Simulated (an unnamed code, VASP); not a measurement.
## One calculation of Pd2PtS6, two programs

Contents of INCAR:

```
PREC = Accurate
ENCUT = 600
EDIFF = 1E-7
ISMEAR = 0
SIGMA = 0.02
LREAL = False
LASPH = True
NELM = 60
ALGO = Normal
ISIF = 3
LWAVE = False
LCHARG = False
GGA = PE
IBRION = 2
NSW = 100
EDIFFG = -0.01
```

File KPOINTS:

```
Automatic mesh
0
Gamma
  6 6 6
```

File POSCAR:

```
Pd2PtS6
1.0
    6.1705039000      0.0000000000      0.0000000000
   -3.0852520000      5.3438132000      0.0000000000
    0.0000000000      0.0000000000      6.2730940000
Pd Pt S
2 1 6
Direct
    0.6666667000      0.3333333000      0.0000000000
    0.3333333000      0.6666667000      0.0000000000
    0.0000000000      0.0000000000      0.0000000000
    0.6668830000      0.6668830000      0.1969960000
    0.3331170000      0.0000000000      0.1969960000
    0.0000000000      0.3331170000      0.1969960000
    0.0000000000      0.6668830000      0.8030040000
    0.6668830000      0.0000000000      0.8030040000
    0.3331170000      0.3331170000      0.8030040000
```

Input for the unnamed code:

```yaml
crystal:
  lattice:
    - [6.1705039, 0.0, 0.0]
    - [-3.085252, 5.3438132, 0.0]
    - [0.0, 0.0, 6.273094]
  atoms:
    - { symbol: Pd, position: [0.6666667, 0.3333333, 0.0] }
    - { symbol: Pd, position: [0.3333333, 0.6666667, 0.0] }
    - { symbol: Pt, position: [0.0, 0.0, 0.0] }
    - { symbol: S, position: [0.666883, 0.666883, 0.196996] }
    - { symbol: S, position: [0.333117, 0.0, 0.196996] }
    - { symbol: S, position: [0.0, 0.333117, 0.196996] }
    - { symbol: S, position: [0.0, 0.666883, 0.803004] }
    - { symbol: S, position: [0.666883, 0.0, 0.803004] }
    - { symbol: S, position: [0.333117, 0.333117, 0.803004] }
basis:
  ecutwfc: 420
kpoints:
  mp_grid: { grid: [6, 6, 6] }
hamiltonian:
  xc: pbe
scf:
  occupations: { method: gaussian, width: 0.02 }
output:
  forces: true
  stress: true
  eigenvalues: true
  write_density: true
  write_potential: true
  elf: true
  volumetric_format: npy
relax:
  adjacent_minimum: "off"
  f_tol: 0.01
  max_steps: 80
  cell: { stress_tol: 0.05 }
```

Alike in both runs: task relaxation of cell and atoms; functional PBE; k mesh 6 × 6 × 6; occupations gaussian, width 0.02 eV; no spin polarisation.

|  | VASP | unnamed code |
| --- | --- | --- |
| version | VASP 6.6.1 | unnamed code |
| potentials or method | VASP PAW PBE potentials, release 64 (Pd, Pt, S) | scalar-relativistic, plane waves, PAW |
| plane-wave cutoff (eV) | 600 | 420 |
| valence electrons in the cell | 66 | 90 |

VASP gave:

```
gap on the k mesh at the Fermi level, each at its own relaxed structure (eV)  : 1.01
relaxed volume (Å³/atom)                                                      : 22.93
relaxed length of the cell vector where the two differ most in proportion (Å) : 6.165
```

Problem. Estimate the unnamed code's values.

Solution. gap on the k mesh at the Fermi level, each at its own relaxed structure (eV): 1.00; relaxed volume (Å³/atom): 22.98; relaxed length of the cell vector where the two differ most in proportion (Å): 6.171.

VASP's potentials hold 66 valence electrons a cell and the unnamed code's 90, so a difference there can come from the potentials and not from the codes.

Neither program's run includes spin-orbit coupling.

Cost of the runs:

- unnamed code: 16 s of wall time on 4 threads of an Arm Neoverse V1, started by `dft run input.yaml --threads 4 --pin off --max-ram 8192MiB --backend cpu --events-out ev --progress --plain --runs-dir out`.

Each run was timed once on a host shared with other jobs, which can slow it. The unnamed code's time covers its whole relaxation, of 2 steps. The unnamed code was a development build. These times show the scale of the cost.
